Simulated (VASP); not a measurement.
# GaSb (F-43m) in VASP: single point with PBE

Aim: the single point of GaSb with PBE.

Everything below comes from runs of VASP 6.6.1. Logs are shortened: lines on timing, memory, paths and dates and some standing lists are left out, and cuts for length are marked.

**1. The cell of the first run**

Symmetry: F-43m, No. 216, cubic system. The conventional cell has a = 6.214 Å, b = 6.214 Å, c = 6.214 Å, α = 90.00°, β = 90.00°, γ = 90.00°. Within 3.5 Å of Ga (site symmetry -43m) lie 4 Sb at 2.69 Å. Within 3.5 Å of Sb (site symmetry -43m) lie 4 Ga at 2.69 Å.

**2. Single point, PBE**

Contents of POSCAR:

```
GaSb
1.0
    0.0000000000      3.1071656521      3.1071656521
    3.1071656521      0.0000000000      3.1071656521
    3.1071656521      3.1071656521      0.0000000000
Ga Sb
1 1
Direct
    0.0000000000      0.0000000000      0.0000000000
    0.2500000000      0.2500000000      0.2500000000
```

Contents of INCAR.step1:

```
SYSTEM = GaSb
ALGO = Normal
EDIFF = 1E-6
ENCUT = 400
GGA = PE
GGA_COMPAT = .False.
ISIF = 2
ISMEAR = 0
LASPH = .True.
LCHARG = .True.
LORBIT = 11
LREAL = .False.
LWAVE = .False.
NBANDS = 16
NEDOS = 2001
NELM = 120
PREC = Accurate
SIGMA = 0.1
```

Contents of KPOINTS.step1:

```
k-points
0
Gamma
  12 12 12
  0 0 0
```

Contents of INCAR.step2:

```
SYSTEM = GaSb
ALGO = Normal
EDIFF = 1E-6
ENCUT = 400
GGA = PE
GGA_COMPAT = .False.
ICHARG = 11
ISIF = 2
ISMEAR = -5
LASPH = .True.
LCHARG = .False.
LORBIT = 10
LREAL = .False.
LWAVE = .False.
NEDOS = 2001
NELM = 120
PREC = Accurate
SIGMA = 0.1
```

Contents of KPOINTS.step2:

```
k-points
0
Gamma
  18 18 18
  0 0 0
```

Potentials or basis: VASP PAW PBE potentials, release 64 (Ga_d, Sb).

The run is started by

```bash
cat potpaw_PBE.64/Ga_d/POTCAR potpaw_PBE.64/Sb/POTCAR > POTCAR
cp INCAR.step1 INCAR
cp KPOINTS.step1 KPOINTS
mpirun -np 1 vasp_std > vasp.out
cp INCAR.step2 INCAR
cp KPOINTS.step2 KPOINTS
mpirun -np 1 vasp_std > vasp.out
```

OUTCAR:

```text
SYSTEM = GaSb
   EDIFF = 1E-6
   ENCUT = 400
   GGA = PE
   ICHARG = 11
   ISIF = 2
   ISMEAR = -5
   LASPH = .True.
   LORBIT = 10
   LREAL = .False.
   NELM = 120
   PREC = Accurate

 ion  position               nearest neighbor table
   1  0.000  0.000  0.000-   2 2.69   2 2.69   2 2.69   2 2.69
   2  0.250  0.250  0.250-   1 2.69   1 2.69   1 2.69   1 2.69

  LATTYP: Found a face centered cubic cell.
 ALAT       =     6.2143313042

  Lattice vectors:

 A1 = (   0.0000000000,   3.1071656521,   3.1071656521)
 A2 = (   3.1071656521,   0.0000000000,   3.1071656521)
 A3 = (   3.1071656521,   3.1071656521,   0.0000000000)

Analysis of symmetry for initial positions (statically):
=====================================================================
 Subroutine PRICEL returns:
 Original cell was already a primitive cell.

 Routine SETGRP: Setting up the symmetry group for a
 face centered cubic supercell.

 Subroutine GETGRP returns: Found 24 space group operations
 (whereof 24 operations were pure point group operations)
 out of a pool of 48 trial point group operations.

The static configuration has the point symmetry T_d .

Analysis of symmetry for dynamics (positions and initial velocities):
=====================================================================
 Subroutine PRICEL returns:
 Original cell was already a primitive cell.

 Routine SETGRP: Setting up the symmetry group for a
 face centered cubic supercell.

 Subroutine GETGRP returns: Found 24 space group operations
 (whereof 24 operations were pure point group operations)
 out of a pool of 48 trial point group operations.

The dynamic configuration has the point symmetry T_d .

 Subroutine INISYM returns: Found 24 space group operations
 (whereof 24 operations are pure point group operations),
 and found     1 'primitive' translations

----------------------------------------------------------------------------------------

                                     Primitive cell

  volume of cell :      59.9961

  direct lattice vectors                    reciprocal lattice vectors
     0.000000000  3.107165652  3.107165652    -0.160918360  0.160918360  0.160918360
     3.107165652  0.000000000  3.107165652     0.160918360 -0.160918360  0.160918360
     3.107165652  3.107165652  0.000000000     0.160918360  0.160918360 -0.160918360

  length of vectors
     4.394195806  4.394195806  4.394195806     0.278718775  0.278718775  0.278718775

  position of ions in fractional coordinates (direct lattice)
     0.000000000  0.000000000  0.000000000
     0.250000000  0.250000000  0.250000000

  ion indices of the primitive-cell ions
   primitive index   ion index
                 1           1
                 2           2

----------------------------------------------------------------------------------------

 KPOINTS: k-points

Automatic generation of k-mesh.
 Grid dimensions read from file:
 generate k-points for:   18   18   18

 Generating k-lattice:

  Cartesian coordinates                     Fractional coordinates (reciprocal lattice)
    -0.008939909  0.008939909  0.008939909     0.055555556  0.000000000  0.000000000
     0.008939909 -0.008939909  0.008939909     0.000000000  0.055555556  0.000000000
     0.008939909  0.008939909 -0.008939909     0.000000000  0.000000000  0.055555556

  Length of vectors
     0.015484376  0.015484376  0.015484376

  Shift w.r.t. Gamma in fractional coordinates (k-lattice)
     0.000000000  0.000000000  0.000000000

 TETIRR: Found    806 inequivalent tetrahedra from    34992

 Subroutine IBZKPT returns following result:
 ===========================================

 Found    195 irreducible k-points:

 Following reciprocal coordinates:
            Coordinates               Weight
  0.000000  0.000000  0.000000      1.000000
  0.055556  0.000000  0.000000      8.000000
  0.111111  0.000000  0.000000      8.000000
  0.166667  0.000000  0.000000      8.000000
  0.222222  0.000000  0.000000      8.000000
  0.277778  0.000000  0.000000      8.000000
[... 16 lines left out ...]
 -0.277778  0.055556  0.000000     24.000000
 -0.222222  0.055556  0.000000     24.000000
 [... further k-points ...]
   k-points           NKPTS =    195   k-points in BZ     NKDIM =    195   number of bands    NBANDS=     13
   number of dos      NEDOS =   2001   number of ions     NIONS =      2
   total plane-waves  NPLWV =  27000
   dimension x,y,z NGX =    30 NGY =   30 NGZ =   30
   dimension x,y,z NGXF=    60 NGYF=   60 NGZF=   60
   ions per type =               1   1
   NGX,Y,Z   is equivalent  to a cutoff of  11.35, 11.35, 11.35 a.u.
   NGXF,Y,Z  is equivalent  to a cutoff of  22.70, 22.70, 22.70 a.u.
 SYSTEM =  GaSb
   PREC   = accura    normal or accurate (medium, high low for compatibility)
   ISTART =      0    job   : 0-new  1-cont  2-samecut
   ICHARG =     11    charge: 1-file 2-atom 10-const
   ISPIN  =      1    spin polarized calculation?
   LNONCOLLINEAR =      F non collinear calculations
   LSORBIT =      F    spin-orbit coupling
   LASPH  =      T    aspherical Exc in radial PAW
   ENCUT  =  400.0 eV  29.40 Ry    5.42 a.u.   7.17  7.17  7.17*2*pi/ulx,y,z
   NELM   =    120;   NELMIN=  2; NELMDL=  0     # of ELM steps
   EDIFF  = 0.1E-05   stopping-criterion for ELM
   LREAL  =      F    real-space projection
   EDIFFG = 0.1E-04   stopping-criterion for IOM
   NSW    =      0    number of steps for IOM
   IBRION =     -1    ionic relax: 0-MD 1-quasi-New 2-CG
   NFREE  =      0    steps in history (QN), initial steepest desc. (CG)
   ISIF   =      2    stress and relaxation
   ISYM   =      2    0-nonsym 1-usesym 2-fastsym
   POTIM  = 0.5000    time-step for ionic-motion
   TEBEG  =    0.0;   TEEND  =   0.0 temperature during run
   PSTRESS=    0.0 pullay stress
   NELECT =      18.0000    total number of electrons
   NUPDOWN=      -1.0000    fix difference up-down
   EMIN   =  10.00;   EMAX   =-10.00  energy-range for DOS
   EFERMI =   0.00;   METHOD = LEGACY
   ISMEAR =    -5;   SIGMA  =   0.10  broadening in eV -4-tet -1-fermi 0-gaus
   EFERMI_NEDOS =   21; number of points for ismear=-14 and -15
   IALGO  =     38    algorithm
   IMIX   =      4    mixing-type and parameters
     AMIX     =   0.40;   BMIX     =  1.00
     AMIX_MAG =   1.60;   BMIX_MAG =  1.00
  volume/ion in A,a.u.               =      30.00       202.44
  Fermi-wavevector in a.u.,A,eV,Ry     =   1.095951  2.071048 16.342084  1.201109
  Thomas-Fermi vector in A             =   2.232284
   LORBIT       =     10    0 simple, 1 ext, 2 COOP (PROOUT), +10 PAW based schemes
   GGA     = PE    functional components
   LHFCALC =     F    Hartree Fock is set to
   AEXX    =    0.0000 exact exchange contribution
   IVDW    =     0    specifies the selected vdW correction
   LEPSILON=     F    determine dielectric tensor
   LRPA    =     F    only Hartree local field effects (RPA)
 non-spin polarized calculation
 Fermi weights with tetrahedron method with Bloechl corrections
  energy-cutoff  :      400.00
  volume of cell :       60.00
 maximum number of plane-waves:      1113
 NGX is ok and might be reduce to    30

 number of electron      18.0000017 magnetization

 Free energy of the ion-electron system (eV)
  ---------------------------------------------------
  ext. energy  EPLUGINS =         0.00000000
  ---------------------------------------------------
  free energy    TOTEN  =        -7.37178412 eV

  energy without entropy =       -7.37178412  energy(sigma->0) =       -7.37178412

 E-fermi :   4.4030     XC(G=0):  -8.8862

 val. band max:        4.4022399888   @ k =   0.0000   0.0000   0.0000
 cond. band min:       4.4022403313   @ k =   0.0000   0.0000   0.0000
 fundamental gap:      0.0000003425
 Fermi energy:         4.4030222346

 k-point     1 :       0.0000    0.0000    0.0000
  band No.  band energies     occupation
      1     -10.5440      2.00000
      2     -10.5440      2.00000
      3     -10.5440      2.00000
      4     -10.5003      2.00000
      5     -10.5003      2.00000
      6      -6.7588      2.00000
      7       4.1098      2.00000
      8       4.4022      2.00000
      9       4.4022      2.00000
     10       4.4022      0.00000
     11       7.1890      0.00000
     12       7.1890      0.00000
     13       7.1890      0.00000

 k-point     2 :       0.0556    0.0000    0.0000
  band No.  band energies     occupation
      1     -10.5448      2.00000
      2     -10.5438      2.00000
      3     -10.5438      2.00000
      4     -10.5005      2.00000
      5     -10.5005      2.00000
      6      -6.7288      2.00000
      7       3.4326      2.00000
      8       4.3496      2.00000
      9       4.3496      2.00000
     10       4.9097     -0.00000
     11       7.2623      0.00000
     12       7.2623      0.00000
     13       7.2770      0.00000

 k-point     3 :       0.1111    0.0000    0.0000
  band No.  band energies     occupation
      1     -10.5467      2.00000
      2     -10.5429      2.00000
      3     -10.5429      2.00000
      4     -10.5006      2.00000
      5     -10.5006      2.00000
      6      -6.6394      2.00000
      7       2.5678      2.00000
      8       4.2117      2.00000
      9       4.2117      2.00000
     10       5.2355      0.00000
     11       7.4540      0.00000
     12       7.4540      0.00000
     13       7.6161      0.00000

 k-point     4 :       0.1667    0.0000    0.0000
  band No.  band energies     occupation
      1     -10.5498      2.00000
      2     -10.5415      2.00000
      3     -10.5415      2.00000
      4     -10.5007      2.00000
      5     -10.5007      2.00000
      6      -6.4934      2.00000
      7       1.6940      2.00000
      8       4.0297      2.00000
      9       4.0297      2.00000
     10       5.2715      0.00000
     11       7.6988      0.00000
     12       7.6988      0.00000
     13       8.2238      0.00000

 k-point     5 :       0.2222    0.0000    0.0000
  band No.  band energies     occupation
      1     -10.5535      2.00000
      2     -10.5400      2.00000
      3     -10.5400      2.00000
      4     -10.5008      2.00000
      5     -10.5008      2.00000
      6      -6.2959      2.00000
      7       0.8503      2.00000
      8       3.8395      2.00000
      9       3.8395      2.00000
     10       5.1663      0.00000
     11       7.9247      0.00000
     12       7.9247      0.00000
     13       8.9880      0.00000
[... 257 lines left out ...]
 k-point    22 :      -0.3333    0.0556    0.0000
  band No.  band energies     occupation
      1     -10.5626      2.00000
      2     -10.5365      2.00000
      3     -10.5360      2.00000
      4     -10.5011      2.00000
      5     -10.5003      2.00000
      6      -5.6784      2.00000
      7      -0.8437      2.00000
      8       3.0690      2.00000
      9       3.5427      2.00000
     10       5.1647      0.00000
     11       8.1164      0.00000
     12       8.2261      0.00000
     13      10.6845      0.00000

 k-point    23 :      -0.2778    0.0556    0.0000
  band No.  band energies     occupation
      1     -10.5592      2.00000
      2     -10.5379      2.00000
      3     -10.5372      2.00000
      4     -10.5013      2.00000
      5     -10.5004      2.00000
      6      -5.9449      2.00000
      7      -0.1913      2.00000
      8       3.1869      2.00000
      9       3.7094      2.00000
     10       5.2741      0.00000
     11       8.0173      0.00000
     12       8.2156      0.00000
     13       9.9835      0.00000

 k-point    24 :      -0.2222    0.0556    0.0000
  band No.  band energies     occupation
      1     -10.5555      2.00000
      2     -10.5396      2.00000
      3     -10.5386      2.00000
      4     -10.5013      2.00000
      5     -10.5004      2.00000
      6      -6.1946      2.00000
      7       0.5532      2.00000
      8       3.3519      2.00000
      9       3.8972      2.00000
     10       5.3976      0.00000
     11       7.8524      0.00000
     12       8.0837      0.00000
     13       9.2726      0.00000

 [... further k-points ...]

------------------------ aborting loop because EDIFF is reached ----------------------------------------

  FORCE on cell =-STRESS in cart. coord.  units (eV):
  Direction    XX          YY          ZZ          XY          YZ          ZX
  --------------------------------------------------------------------------------------
  -------------------------------------------------------------------------------------
  Total       -0.0728797     -0.0728797     -0.0728797      0.0000000      0.0000000     -0.0000000
  in kB       -1.9462285     -1.9462285     -1.9462285      0.0000000      0.0000000     -0.0000000
  external PRESSURE =      -1.9462285 kB  Pullay stress =       0.0000000 kB

 VOLUME and BASIS-vectors are now :
 -----------------------------------------------------------------------------
  energy-cutoff  :      400.00
  volume of cell :       60.00
      direct lattice vectors                 reciprocal lattice vectors
     0.000000000  3.107165652  3.107165652    -0.160918360  0.160918360  0.160918360
     3.107165652  0.000000000  3.107165652     0.160918360 -0.160918360  0.160918360
     3.107165652  3.107165652  0.000000000     0.160918360  0.160918360 -0.160918360

 POSITION                                       TOTAL-FORCE (eV/Angst)
 -----------------------------------------------------------------------------------
      0.00000      0.00000      0.00000        -0.000000      0.000000      0.000000
      1.55358      1.55358      1.55358         0.000000     -0.000000     -0.000000
 -----------------------------------------------------------------------------------
    total drift:                               -0.000000     -0.000000     -0.000000

  FREE ENERGIE OF THE ION-ELECTRON SYSTEM (eV)
  ---------------------------------------------------
  free  energy   TOTEN  =        -7.3717841166 eV

  energy  without entropy=       -7.3717841166  energy(sigma->0) =       -7.37178412

 total charge

# of ion       s       p       d       tot
------------------------------------------
    1        0.913   0.722   9.957  11.592
    2        1.135   1.310   0.025   2.470
--------------------------------------------------
tot          2.047   2.032   9.982  14.062
```

It took 84 s on 1 thread of Intel Xeon (Emerald Rapids), shared host; peak memory 0.25 GiB.

Results:

```
Valence electrons inside the program's atomic spheres : Ga 11.59; Sb 2.47
```

Levels at points of the mesh, in eV from the Fermi level:
```tsv
k point	band 7	band 8	band 9	band 10	band 11	band 12
(0.00, 0.00, 0.00)	-0.29	0.00	0.00	0.00	2.79	2.79
(0.50, 0.00, 0.00)	-6.14	-1.08	-1.08	0.31	3.74	3.74
(0.50, 0.50, 0.00)	-6.61	-2.42	-2.42	0.95	1.34	8.38
```

Caveat: spin-orbit coupling is left out, which moves the levels of the heavy elements.
